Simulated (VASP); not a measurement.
# WS2 (P6_3/mmc) in VASP: further runs

The runs below take WS2 through single point, with PBE+D3(BJ), PBE, r2SCAN+rVV10, r2SCAN.

Program: VASP 6.6.1. These are calculated values, not measurements. Logs are shortened: lines on timing, memory, paths and dates and some standing lists are left out, and cuts for length are marked.

**1. The cell of the first run**

The structure is hexagonal, space group P6_3/mmc (No. 194). Conventional cell: a = 3.154 Å, b = 3.154 Å, c = 12.148 Å, α = 90.00°, β = 90.00°, γ = 120.00°. W (site symmetry -6m2) has 6 S at 2.41 Å and 6 W at 3.15 Å within 3.2 Å. Within 3.2 Å of S (site symmetry 3m) lie 3 W at 2.41 Å and 7 S at 3.15 Å.

**2. Single point, PBE+D3(BJ)**

The input, INCAR:

```
PREC = Accurate
ENCUT = 520
EDIFF = 1E-6
ISMEAR = -1
SIGMA = 0.02
LREAL = F
LASPH = T
NELM = 60
ALGO = Normal
ISIF = 2
LWAVE = F
LCHARG = F
GGA = PE
IVDW = 12
NBANDS = 35
```

The input, KPOINTS:

```
Automatic mesh
0
Gamma
  12 12 2
```

The input, POSCAR:

```
WS2
1.0
    3.1540672646      0.0000000000      0.0000000000
   -1.5770336323      2.7315023764      0.0000000000
    0.0000000000      0.0000000000     12.1477342806
W S
2 4
Direct
    0.6666666667      0.3333333333      0.2500000000
    0.3333333333      0.6666666667      0.7500000000
    0.6666666667      0.3333333333      0.6203688604
    0.3333333333      0.6666666667      0.3796311396
    0.6666666667      0.3333333333      0.8796311396
    0.3333333333      0.6666666667      0.1203688604
```

Potentials or basis: VASP PAW PBE potentials, release 64 (W_sv, S).

Started as:

```bash
$ cat potpaw_PBE.64/W_sv/POTCAR potpaw_PBE.64/S/POTCAR > POTCAR
$ mpirun -np 1 vasp_std > vasp.out
```

OUTCAR:

```text
PREC = Accurate
   ENCUT = 520
   EDIFF = 1E-6
   ISMEAR = -1
   LREAL = F
   LASPH = T
   NELM = 60
   ISIF = 2
   GGA = PE
   IVDW = 12
 IVDW          = 12

 ion  position               nearest neighbor table
   1  0.667  0.333  0.250-   4 2.41   6 2.41   4 2.41   6 2.41   4 2.41   6 2.41
   2  0.333  0.667  0.750-   3 2.41   5 2.41   3 2.41   5 2.41   3 2.41   5 2.41
   3  0.667  0.333  0.620-   2 2.41   2 2.41   2 2.41
   4  0.333  0.667  0.380-   1 2.41   1 2.41   1 2.41
   5  0.667  0.333  0.880-   2 2.41   2 2.41   2 2.41
   6  0.333  0.667  0.120-   1 2.41   1 2.41   1 2.41

  LATTYP: Found a hexagonal cell.
 ALAT       =     3.1540672646
 C/A-ratio  =     3.8514506069

  Lattice vectors:

 A1 = (   3.1540672646,   0.0000000000,   0.0000000000)
 A2 = (  -1.5770336323,   2.7315023764,   0.0000000000)
 A3 = (   0.0000000000,   0.0000000000,  12.1477342806)

Analysis of symmetry for initial positions (statically):
=====================================================================
 Subroutine PRICEL returns:
 Original cell was already a primitive cell.

 Routine SETGRP: Setting up the symmetry group for a
 hexagonal supercell.

 Subroutine GETGRP returns: Found 24 space group operations
 (whereof 12 operations were pure point group operations)
 out of a pool of 24 trial point group operations.

The static configuration has the point symmetry D_3d.
 The point group associated with its full space group is D_6h.

Analysis of symmetry for dynamics (positions and initial velocities):
=====================================================================
 Subroutine PRICEL returns:
 Original cell was already a primitive cell.

 Routine SETGRP: Setting up the symmetry group for a
 hexagonal supercell.

 Subroutine GETGRP returns: Found 24 space group operations
 (whereof 12 operations were pure point group operations)
 out of a pool of 24 trial point group operations.

The dynamic configuration has the point symmetry D_3d.
 The point group associated with its full space group is D_6h.

 Subroutine INISYM returns: Found 24 space group operations
 (whereof 12 operations are pure point group operations),
 and found     1 'primitive' translations

----------------------------------------------------------------------------------------

                                     Primitive cell

  volume of cell :     104.6569

  direct lattice vectors                    reciprocal lattice vectors
     3.154067265  0.000000000  0.000000000     0.317050943  0.183049447  0.000000000
    -1.577033632  2.731502376  0.000000000     0.000000000  0.366098894  0.000000000
     0.000000000  0.000000000 12.147734281     0.000000000  0.000000000  0.082319878

  length of vectors
     3.154067265  3.154067265 12.147734281     0.366098894  0.366098894  0.082319878

  position of ions in fractional coordinates (direct lattice)
     0.666666667  0.333333333  0.250000000
     0.333333333  0.666666667  0.750000000
     0.666666667  0.333333333  0.620368860
     0.333333333  0.666666667  0.379631140
     0.666666667  0.333333333  0.879631140
     0.333333333  0.666666667  0.120368860

  ion indices of the primitive-cell ions
   primitive index   ion index
                 1           1
                 2           2
                 3           3
                 4           4
                 5           5
                 6           6

----------------------------------------------------------------------------------------

 KPOINTS: Automatic mesh

Automatic generation of k-mesh.
 Grid dimensions read from file:
 generate k-points for:   12   12    2

 Generating k-lattice:

  Cartesian coordinates                     Fractional coordinates (reciprocal lattice)
     0.026420912  0.015254121  0.000000000     0.083333333  0.000000000  0.000000000
     0.000000000  0.030508241  0.000000000     0.000000000  0.083333333  0.000000000
     0.000000000  0.000000000  0.041159939     0.000000000  0.000000000  0.500000000

  Length of vectors
     0.030508241  0.030508241  0.041159939

  Shift w.r.t. Gamma in fractional coordinates (k-lattice)
     0.000000000  0.000000000  0.000000000

 Subroutine IBZKPT returns following result:
 ===========================================

 Found     38 irreducible k-points:

 Following reciprocal coordinates:
            Coordinates               Weight
  0.000000  0.000000  0.000000      1.000000
  0.083333  0.000000  0.000000      6.000000
  0.166667  0.000000  0.000000      6.000000
  0.250000  0.000000  0.000000      6.000000
  0.333333  0.000000  0.000000      6.000000
  0.416667  0.000000  0.000000      6.000000
[... 16 lines left out ...]
  0.250000  0.000000  0.500000      6.000000
  0.333333  0.000000  0.500000      6.000000
 [... further k-points ...]
   k-points           NKPTS =     38   k-points in BZ     NKDIM =     38   number of bands    NBANDS=     35
   number of dos      NEDOS =    301   number of ions     NIONS =      6
   total plane-waves  NPLWV =  51840
   dimension x,y,z NGX =    24 NGY =   24 NGZ =   90
   dimension x,y,z NGXF=    48 NGYF=   48 NGZF=  180
   ions per type =               2   4
   NGX,Y,Z   is equivalent  to a cutoff of  12.65, 12.65, 12.32 a.u.
   NGXF,Y,Z  is equivalent  to a cutoff of  25.30, 25.30, 24.63 a.u.
 SYSTEM =  unknown system
   PREC   = accura    normal or accurate (medium, high low for compatibility)
   ISTART =      0    job   : 0-new  1-cont  2-samecut
   ICHARG =      2    charge: 1-file 2-atom 10-const
   ISPIN  =      1    spin polarized calculation?
   LNONCOLLINEAR =      F non collinear calculations
   LSORBIT =      F    spin-orbit coupling
   LASPH  =      T    aspherical Exc in radial PAW
   ENCUT  =  520.0 eV  38.22 Ry    6.18 a.u.   5.86  5.86 22.59*2*pi/ulx,y,z
   NELM   =     60;   NELMIN=  2; NELMDL= -5     # of ELM steps
   EDIFF  = 0.1E-05   stopping-criterion for ELM
   LREAL  =      F    real-space projection
   EDIFFG = 0.1E-04   stopping-criterion for IOM
   NSW    =      0    number of steps for IOM
   IBRION =     -1    ionic relax: 0-MD 1-quasi-New 2-CG
   NFREE  =      0    steps in history (QN), initial steepest desc. (CG)
   ISIF   =      2    stress and relaxation
   ISYM   =      2    0-nonsym 1-usesym 2-fastsym
   POTIM  = 0.5000    time-step for ionic-motion
   TEBEG  =    0.0;   TEEND  =   0.0 temperature during run
   PSTRESS=    0.0 pullay stress
   NELECT =      52.0000    total number of electrons
   NUPDOWN=      -1.0000    fix difference up-down
   EMIN   =  10.00;   EMAX   =-10.00  energy-range for DOS
   EFERMI =   0.00;   METHOD = LEGACY
   ISMEAR =    -1;   SIGMA  =   0.02  broadening in eV -4-tet -1-fermi 0-gaus
   EFERMI_NEDOS =   21; number of points for ismear=-14 and -15
   IALGO  =     38    algorithm
   IMIX   =      4    mixing-type and parameters
     AMIX     =   0.40;   BMIX     =  1.00
     AMIX_MAG =   1.60;   BMIX_MAG =  1.00
  volume/ion in A,a.u.               =      17.44       117.71
  Fermi-wavevector in a.u.,A,eV,Ry     =   1.296642  2.450298 22.875201  1.681280
  Thomas-Fermi vector in A             =   2.428085
   LORBIT       =      0    0 simple, 1 ext, 2 COOP (PROOUT), +10 PAW based schemes
   GGA     = PE    functional components
   LHFCALC =     F    Hartree Fock is set to
   AEXX    =    0.0000 exact exchange contribution
   IVDW    =    12    specifies the selected vdW correction
   LEPSILON=     F    determine dielectric tensor
   LRPA    =     F    only Hartree local field effects (RPA)
 non-spin polarized calculation
  energy-cutoff  :      520.00
  volume of cell :      104.66
 maximum number of plane-waves:      2838
 NGX is ok and might be reduce to    24
   NGX = 11   NGY = 11   NGZ = 45

 number of electron      51.9999998 magnetization

 Free energy of the ion-electron system (eV)
  ---------------------------------------------------
  ext. energy  EPLUGINS =         0.00000000
  ---------------------------------------------------
  free energy    TOTEN  =       -47.19055575 eV

  energy without entropy =      -47.19055575  energy(sigma->0) =      -47.19055575

 E-fermi :   8.1602     XC(G=0): -11.0744

 val. band max:        7.7213350957   @ k =   0.0000   0.0000   0.0000
 cond. band min:       8.6310900512   @ k =   0.1667   0.1667   0.0000
 fundamental gap:      0.9097549555
 Fermi energy:         8.1601882063

 k-point     1 :       0.0000    0.0000    0.0000
  band No.  band energies     occupation
      1     -66.9261      2.00000
      2     -66.9261      2.00000
      3     -31.1835      2.00000
      4     -31.1835      2.00000
      5     -31.0055      2.00000
      6     -31.0055      2.00000
[... 27 lines left out ...]
     34      10.2355      0.00000
     35      12.4829      0.00000

 k-point     2 :       0.0833    0.0000    0.0000
  band No.  band energies     occupation
      1     -66.9248      2.00000
      2     -66.9248      2.00000
      3     -31.1790      2.00000
      4     -31.1790      2.00000
      5     -31.0305      2.00000
      6     -31.0305      2.00000
[... 27 lines left out ...]
     34      10.2413      0.00000
     35      13.0265      0.00000

 k-point     3 :       0.1667    0.0000    0.0000
  band No.  band energies     occupation
      1     -66.9213      2.00000
      2     -66.9213      2.00000
      3     -31.1667      2.00000
      4     -31.1666      2.00000
      5     -31.0984      2.00000
      6     -31.0984      2.00000
[... 27 lines left out ...]
     34      10.7838      0.00000
     35      14.1096      0.00000
[... 723 lines left out ...]
 k-point    23 :       0.2500    0.0000    0.5000
  band No.  band energies     occupation
      1     -66.9166      2.00000
      2     -66.9166      2.00000
      3     -31.1899      2.00000
      4     -31.1899      2.00000
      5     -31.1497      2.00000
      6     -31.1497      2.00000
[... 27 lines left out ...]
     34      11.2208      0.00000
     35      14.3412      0.00000

 k-point    24 :       0.3333    0.0000    0.5000
  band No.  band energies     occupation
      1     -66.9118      2.00000
      2     -66.9118      2.00000
      3     -31.2800      2.00000
      4     -31.2800      2.00000
      5     -31.1328      2.00000
      6     -31.1328      2.00000
[... 27 lines left out ...]
     34      11.5705      0.00000
     35      13.5843      0.00000

 [... further k-points ...]

------------------------ aborting loop because EDIFF is reached ----------------------------------------

 Edisp (eV)   -2.60918

 E8    (eV) :    -1.0965

  FORCE on cell =-STRESS in cart. coord.  units (eV):
  Direction    XX          YY          ZZ          XY          YZ          ZX
  --------------------------------------------------------------------------------------
  -------------------------------------------------------------------------------------
  Total      -0.02166    -0.02166    -0.03541     0.00000     0.00000    -0.00000
  in kB      -0.33160    -0.33160    -0.54215     0.00000     0.00000    -0.00000
  external pressure =       -0.40 kB  Pullay stress =        0.00 kB

 VOLUME and BASIS-vectors are now :
 -----------------------------------------------------------------------------
  energy-cutoff  :      520.00
  volume of cell :      104.66
      direct lattice vectors                 reciprocal lattice vectors
     3.154067265  0.000000000  0.000000000     0.317050943  0.183049447  0.000000000
    -1.577033632  2.731502376  0.000000000     0.000000000  0.366098894  0.000000000
     0.000000000  0.000000000 12.147734281     0.000000000  0.000000000  0.082319878

 POSITION                                       TOTAL-FORCE (eV/Angst)
 -----------------------------------------------------------------------------------
      1.57703      0.91050      3.03693        -0.000000     -0.000000      0.000000
     -0.00000      1.82100      9.11080         0.000000      0.000000      0.000000
      1.57703      0.91050      7.53608         0.000000      0.000000     -0.003908
     -0.00000      1.82100      4.61166        -0.000000     -0.000000      0.003908
      1.57703      0.91050     10.68553         0.000000     -0.000000      0.003908
     -0.00000      1.82100      1.46221        -0.000000     -0.000000     -0.003908
 -----------------------------------------------------------------------------------
    total drift:                               -0.000000      0.000000     -0.000000

  FREE ENERGIE OF THE ION-ELECTRON SYSTEM (eV)
  ---------------------------------------------------
  free  energy   TOTEN  =       -49.7997325597 eV

  energy  without entropy=      -49.7997325597  energy(sigma->0) =      -49.79973256
```

It took 75 s on 1 thread of AMD EPYC 9R45 (Zen 5), shared host; peak memory 0.25 GiB.

What came out:

```yaml
Free_energy: -49.7997 eV
Pressure: 0.0 GPa
Largest_force: 0.004 eV/Å
Band_gap_on_the_k_mesh: 0.91 eV (least direct gap 1.83 eV)
Dispersion_energy_per_atom: -0.435 eV
```

Forces in eV/Å, atoms in the order of the input:
```
W    0.000  0.000  0.000
W    0.000  0.000  0.000
S    0.000  0.000 -0.004
S    0.000  0.000  0.004
S    0.000  0.000  0.004
S    0.000  0.000 -0.004
```

Caveat: spin-orbit coupling is left out, which moves the levels of the heavy elements. A k mesh can miss the band edges.

**3. Single point, PBE**

This run uses another cell than the first one, of 18.12 Å³/atom.

The input, INCAR:

```
PREC     = Accurate       # precision mode
ENCUT    = 520            # plane-wave cutoff, eV
EDIFF    = 1E-6           # SCF threshold, eV
ISMEAR   = -1             # smearing method
SIGMA    = 0.02           # smearing width, eV
LREAL    = False          # projectors in reciprocal space
LASPH    = True           # aspherical terms in the spheres
NELM     = 60             # most SCF steps
ALGO     = Normal         # electronic algorithm
ISIF     = 2              # what is computed and relaxed
LWAVE    = False          # write WAVECAR
LCHARG   = False          # write CHGCAR
GGA      = PE             # functional
NBANDS   = 35             # bands
```

KPOINTS is that of step 2.

The input, POSCAR:

```
WS2
1.0
    3.1699447676      0.0000000000      0.0000000000
   -1.5849723838      2.7452526973      0.0000000000
    0.0000000000      0.0000000000     12.4911938316
W S
2 4
Direct
    0.6666666667      0.3333333333      0.2500000000
    0.3333333333      0.6666666667      0.7500000000
    0.6666666667      0.3333333333      0.6248928680
    0.3333333333      0.6666666667      0.3751071320
    0.6666666667      0.3333333333      0.8751071320
    0.3333333333      0.6666666667      0.1248928680
```

Potentials or basis: VASP PAW PBE potentials, release 64 (W_sv, S).

Started as:

```bash
$ cat potpaw_PBE.64/W_sv/POTCAR potpaw_PBE.64/S/POTCAR > POTCAR
$ mpirun -np 1 vasp_std > vasp.out
```

Wall time 74 s (1 thread of AMD EPYC 9R45 (Zen 5), shared host); peak memory 0.25 GiB.

The run converged. Its results:

```
Free energy            : -47.2701 eV
Pressure               : 3.2 GPa
Largest force          : 0.198 eV/Å
Band gap on the k mesh : 1.06 eV (least direct gap 1.78 eV)
```

Forces in eV/Å, atoms in the order of the input:
```
W    0.000  0.000  0.000
W    0.000  0.000  0.000
S    0.000  0.000 -0.198
S    0.000  0.000  0.198
S    0.000  0.000  0.198
S    0.000  0.000 -0.198
```

Stress tensor (GPa, compression positive):
```
2.79 0.00 0.00
0.00 2.79 0.00
0.00 0.00 4.16
```

Levels at points of the mesh, in eV from the valence-band top:
```csv
k point,band 23,band 24,band 25,band 26,band 27,band 28,band 29,band 30
"(0.00, 0.00, 0.00)",-2.23,-1.58,-1.11,0.00,2.29,2.29,2.30,2.30
"(0.50, 0.00, 0.00)",-1.98,-1.82,-1.66,-1.50,2.27,2.31,2.61,2.85
"(0.00, 0.00, 0.50)",-2.25,-2.25,-0.31,-0.31,2.29,2.29,2.29,2.29
"(0.50, 0.00, 0.50)",-1.90,-1.90,-1.57,-1.57,2.29,2.29,2.75,2.75
```

Caveat: the cell stands under pressure; spin-orbit coupling is left out, which moves the levels of the heavy elements; this functional lacks dispersion, which binds layers or chains, so the pressure and a relaxed spacing across them are unreliable.

(Part 1 of 2 ends here.)
